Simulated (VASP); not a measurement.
# As (Cmce) in VASP: a series of runs

Runs on As. Level: PBE. Tasks: electric field gradients.

Program: VASP 6.6.1. These are calculated values, not measurements. Logs are shortened: lines on timing, memory, paths and dates and some standing lists are left out, and cuts for length are marked.

## 1. The cell of the first run

Symmetry: Cmce, No. 64, orthorhombic system. The conventional cell has a = 3.650 Å, b = 11.000 Å, c = 4.470 Å, α = 90.00°, β = 90.00°, γ = 90.00°. As (site symmetry m) has 5 As at 2.48 to 3.32 Å within 3.4 Å.

## 2. Electric field gradients, PBE

File INCAR:

```
PREC     = Accurate       # precision mode
ENCUT    = 400            # plane-wave cutoff, eV
EDIFF    = 1E-8           # SCF threshold, eV
ISMEAR   = -1             # smearing method
SIGMA    = 0.05           # smearing width, eV
LREAL    = False          # projectors in reciprocal space
LASPH    = True           # aspherical terms in the spheres
NELM     = 120            # most SCF steps
ALGO     = Normal         # electronic algorithm
ISIF     = 2              # what is computed and relaxed
LWAVE    = False          # write WAVECAR
LCHARG   = False          # write CHGCAR
GGA      = PE             # functional
LEFG     = True         
NBANDS   = 38             # bands
GGA_COMPAT= False
```

File KPOINTS:

```
Automatic mesh
0
Gamma
  12 12 9
```

File POSCAR:

```
As
1.0
    1.8250000000     -5.5000000000      0.0000000000
    1.8250000000      5.5000000000      0.0000000000
    0.0000000000      0.0000000000      4.4700000000
As
4
Direct
    0.1100000000      0.8900000000      0.9400000000
    0.6100000000      0.3900000000      0.5600000000
    0.8900000000      0.1100000000      0.0600000000
    0.3900000000      0.6100000000      0.4400000000
```

Potentials or basis: VASP PAW PBE potentials, release 64 (As_d).

Started as:

```
cat potpaw_PBE.64/As_d/POTCAR > POTCAR
mpirun -np 1 vasp_std > vasp.out
```

OUTCAR:

```text
PREC = Accurate
   ENCUT = 400
   EDIFF = 1E-8
   ISMEAR = -1
   LREAL = False
   LASPH = True
   NELM = 120
   ISIF = 2
   GGA = PE

 ion  position               nearest neighbor table
   1  0.110  0.890  0.940-   3 2.48   2 2.49   2 2.49
   2  0.610  0.390  0.560-   4 2.48   1 2.49   1 2.49
   3  0.890  0.110  0.060-   1 2.48   4 2.49   4 2.49
   4  0.390  0.610  0.440-   2 2.48   3 2.49   3 2.49

  LATTYP: Found a base centered orthorhombic cell.
 ALAT       =     3.6500000000
 B/A-ratio  =     3.0136986301
 C/A-ratio  =     1.2246575342

  Lattice vectors:

 A1 = (   1.8250000000,  -5.5000000000,   0.0000000000)
 A2 = (   1.8250000000,   5.5000000000,   0.0000000000)
 A3 = (   0.0000000000,   0.0000000000,   4.4700000000)

Analysis of symmetry for initial positions (statically):
=====================================================================
 Subroutine PRICEL returns:
 Original cell was already a primitive cell.

 Routine SETGRP: Setting up the symmetry group for a
 base centered orthorhombic supercell.

 Subroutine GETGRP returns: Found  8 space group operations
 (whereof  4 operations were pure point group operations)
 out of a pool of  8 trial point group operations.

The static configuration has the point symmetry C_2h.
 The point group associated with its full space group is D_2h.

Analysis of symmetry for dynamics (positions and initial velocities):
=====================================================================
 Subroutine PRICEL returns:
 Original cell was already a primitive cell.

 Routine SETGRP: Setting up the symmetry group for a
 base centered orthorhombic supercell.

 Subroutine GETGRP returns: Found  8 space group operations
 (whereof  4 operations were pure point group operations)
 out of a pool of  8 trial point group operations.

The dynamic configuration has the point symmetry C_2h.
 The point group associated with its full space group is D_2h.

 Subroutine INISYM returns: Found  8 space group operations
 (whereof  4 operations are pure point group operations),
 and found     1 'primitive' translations

----------------------------------------------------------------------------------------

                                     Primitive cell

  volume of cell :      89.7353

  direct lattice vectors                    reciprocal lattice vectors
     1.825000000 -5.500000000  0.000000000     0.273972603 -0.090909091  0.000000000
     1.825000000  5.500000000  0.000000000     0.273972603  0.090909091  0.000000000
     0.000000000  0.000000000  4.470000000     0.000000000  0.000000000  0.223713647

  length of vectors
     5.794879205  5.794879205  4.470000000     0.288661480  0.288661480  0.223713647

  position of ions in fractional coordinates (direct lattice)
     0.110000000  0.890000000  0.940000000
     0.610000000  0.390000000  0.560000000
     0.890000000  0.110000000  0.060000000
     0.390000000  0.610000000  0.440000000

  ion indices of the primitive-cell ions
   primitive index   ion index
                 1           1
                 2           2
                 3           3
                 4           4

----------------------------------------------------------------------------------------

 KPOINTS: Automatic mesh

Automatic generation of k-mesh.
 Grid dimensions read from file:
 generate k-points for:   12   12    9

 Generating k-lattice:

  Cartesian coordinates                     Fractional coordinates (reciprocal lattice)
     0.022831050 -0.007575758  0.000000000     0.083333333 -0.000000000  0.000000000
     0.022831050  0.007575758  0.000000000    -0.000000000  0.083333333  0.000000000
     0.000000000  0.000000000  0.024857072     0.000000000  0.000000000  0.111111111

  Length of vectors
[... 39 lines left out ...]
   total plane-waves  NPLWV =  48000
   dimension x,y,z NGX =    40 NGY =   40 NGZ =   30
   dimension x,y,z NGXF=    80 NGYF=   80 NGZF=   60
   ions per type =               4
   NGX,Y,Z   is equivalent  to a cutoff of  11.48, 11.48, 11.16 a.u.
   NGXF,Y,Z  is equivalent  to a cutoff of  22.95, 22.95, 22.31 a.u.
 SYSTEM =  unknown system
   PREC   = accura    normal or accurate (medium, high low for compatibility)
   ISTART =      0    job   : 0-new  1-cont  2-samecut
   ICHARG =      2    charge: 1-file 2-atom 10-const
   ISPIN  =      1    spin polarized calculation?
   LNONCOLLINEAR =      F non collinear calculations
   LSORBIT =      F    spin-orbit coupling
   LASPH  =      T    aspherical Exc in radial PAW
   ENCUT  =  400.0 eV  29.40 Ry    5.42 a.u.   9.45  9.45  7.29*2*pi/ulx,y,z
   NELM   =    120;   NELMIN=  2; NELMDL= -5     # of ELM steps
   EDIFF  = 0.1E-07   stopping-criterion for ELM
   LREAL  =      F    real-space projection
   EDIFFG = 0.1E-06   stopping-criterion for IOM
   NSW    =      0    number of steps for IOM
   IBRION =     -1    ionic relax: 0-MD 1-quasi-New 2-CG
   NFREE  =      0    steps in history (QN), initial steepest desc. (CG)
   ISIF   =      2    stress and relaxation
   ISYM   =      2    0-nonsym 1-usesym 2-fastsym
   POTIM  = 0.5000    time-step for ionic-motion
   TEBEG  =    0.0;   TEEND  =   0.0 temperature during run
   PSTRESS=    0.0 pullay stress
   NELECT =      60.0000    total number of electrons
   NUPDOWN=      -1.0000    fix difference up-down
   EMIN   =  10.00;   EMAX   =-10.00  energy-range for DOS
   EFERMI =   0.00;   METHOD = LEGACY
   ISMEAR =    -1;   SIGMA  =   0.05  broadening in eV -4-tet -1-fermi 0-gaus
   EFERMI_NEDOS =   21; number of points for ismear=-14 and -15
   IALGO  =     38    algorithm
   IMIX   =      4    mixing-type and parameters
     AMIX     =   0.40;   BMIX     =  1.00
     AMIX_MAG =   1.60;   BMIX_MAG =  1.00
  volume/ion in A,a.u.               =      22.43       151.39
  Fermi-wavevector in a.u.,A,eV,Ry     =   1.431542  2.705223 27.882606  2.049314
  Thomas-Fermi vector in A             =   2.551268
   LORBIT       =      0    0 simple, 1 ext, 2 COOP (PROOUT), +10 PAW based schemes
   GGA     = PE    functional components
   LHFCALC =     F    Hartree Fock is set to
   AEXX    =    0.0000 exact exchange contribution
   IVDW    =     0    specifies the selected vdW correction
   LEPSILON=     F    determine dielectric tensor
   LRPA    =     F    only Hartree local field effects (RPA)
 non-spin polarized calculation
  energy-cutoff  :      400.00
  volume of cell :       89.74
 maximum number of plane-waves:      1649
 NGX is ok and might be reduce to    40

 number of electron      59.9999953 magnetization

 Free energy of the ion-electron system (eV)
  ---------------------------------------------------
  ext. energy  EPLUGINS =         0.00000000
  ---------------------------------------------------
  free energy    TOTEN  =       -18.58513974 eV

  energy without entropy =      -18.58348490  energy(sigma->0) =      -18.58431232

 E-fermi :   3.2075     XC(G=0): -10.4164

 val. band max:        3.1860413310   @ k =   0.5000   0.5000   0.3333
 cond. band min:       3.2522668008   @ k =   0.5000   0.4167   0.0000
 fundamental gap:      0.0662254697
 Fermi energy:         3.2074834936

 k-point     1 :       0.0000    0.0000    0.0000
  band No.  band energies     occupation
      1     -32.8177      2.00000
      2     -32.8147      2.00000
      3     -32.7970      2.00000
      4     -32.7725      2.00000
      5     -32.7651      2.00000
      6     -32.7340      2.00000
[... 973 lines left out ...]
     37       9.2602      0.00000
     38      10.0607      0.00000

 [... further k-points ...]

------------------------ aborting loop because EDIFF is reached ----------------------------------------

  FORCE on cell =-STRESS in cart. coord.  units (eV):
  Direction    XX          YY          ZZ          XY          YZ          ZX
  --------------------------------------------------------------------------------------
  -------------------------------------------------------------------------------------
  Total        2.0805963      1.4877151      1.1885974      0.0000000      0.0000000      0.0000000
  in kB       37.1479911     26.5623984     21.2218028      0.0000000      0.0000000      0.0000000
  external PRESSURE =      28.3107308 kB  Pullay stress =       0.0000000 kB

 VOLUME and BASIS-vectors are now :
 -----------------------------------------------------------------------------
  energy-cutoff  :      400.00
  volume of cell :       89.74
      direct lattice vectors                 reciprocal lattice vectors
     1.825000000 -5.500000000  0.000000000     0.273972603 -0.090909091  0.000000000
     1.825000000  5.500000000  0.000000000     0.273972603  0.090909091  0.000000000
     0.000000000  0.000000000  4.470000000     0.000000000  0.000000000  0.223713647

 POSITION                                       TOTAL-FORCE (eV/Angst)
 -----------------------------------------------------------------------------------
      1.82500      4.29000      4.20180         0.000000     -0.123647     -0.044548
      1.82500     -1.21000      2.50320         0.000000     -0.123647      0.044548
      1.82500     -4.29000      0.26820         0.000000      0.123647      0.044548
      1.82500      1.21000      1.96680         0.000000      0.123647     -0.044548
 -----------------------------------------------------------------------------------
    total drift:                                0.000000     -0.000000     -0.000000

  FREE ENERGIE OF THE ION-ELECTRON SYSTEM (eV)
  ---------------------------------------------------
  free  energy   TOTEN  =       -18.5851397408 eV

  energy  without entropy=      -18.5834848972  energy(sigma->0) =      -18.58431232

 Electric field gradients (V/A^2)
---------------------------------------------------------------------
 ion       V_xx      V_yy      V_zz      V_xy      V_xz      V_yz
---------------------------------------------------------------------
   1      44.930   -42.636    -2.294    -0.000     0.000    70.368
   2      44.930   -42.636    -2.294     0.000    -0.000   -70.368
   3      44.930   -42.636    -2.294     0.000     0.000    70.368
   4      44.930   -42.636    -2.294     0.000     0.000   -70.368
---------------------------------------------------------------------

 Electric field gradients after diagonalization (V/A^2)
 (convention: |V_zz| > |V_xx| > |V_yy|)
----------------------------------------------------------------------
 ion       V_xx      V_yy      V_zz     asymmetry (V_yy - V_xx)/ V_zz
----------------------------------------------------------------------
   1      50.737    44.930   -95.667       0.061
   2      50.737    44.930   -95.667       0.061
   3      50.737    44.930   -95.667       0.061
   4      50.737    44.930   -95.667       0.061
----------------------------------------------------------------------

           NMR quadrupolar parameters

 Cq : quadrupolar parameter    Cq=e*Q*V_zz/h
 eta: asymmetry parameters     (V_yy - V_xx)/ V_zz
 Q  : nuclear electric quadrupole moment in mb (millibarn)
----------------------------------------------------------------------
 ion       Cq(MHz)       eta       Q (mb)
----------------------------------------------------------------------
   1      -0.231       0.061       1.000
   2      -0.231       0.061       1.000
   3      -0.231       0.061       1.000
   4      -0.231       0.061       1.000
----------------------------------------------------------------------
```

Wall time 11 min (1 thread of Intel Xeon Platinum 8488C (Sapphire Rapids), shared host); peak memory 0.45 GiB.

Results:

```yaml
Free_energy: -18.5851 eV
Pressure: 2.8 GPa
Largest_force: 0.131 eV/Å
Band_gap_on_the_k_mesh: zero (bands 30 and 31 overlap by 0.12 eV)
Largest_electric_field_gradient_by_atom: As -95.7 V/Å²
```

Forces on the atoms (eV/Å):
```
As   0.000 -0.124 -0.045
As   0.000 -0.124  0.045
As   0.000  0.124  0.045
As   0.000  0.124 -0.045
```

Electric field gradients, principal values (V/Å²):
```tsv
atom	least	middle	greatest (by size)
1 As	44.930	50.737	-95.667
2 As	44.930	50.737	-95.667
3 As	44.930	50.737	-95.667
4 As	44.930	50.737	-95.667
```

Caveat: without QUAD_EFG the Cq values of the log hold for a quadrupole moment of 1 mb, not for the nuclei.

(Part 1 of 2 ends here.)

The gap in the log of VASP goes by the Fermi energy; the results here count the filled bands.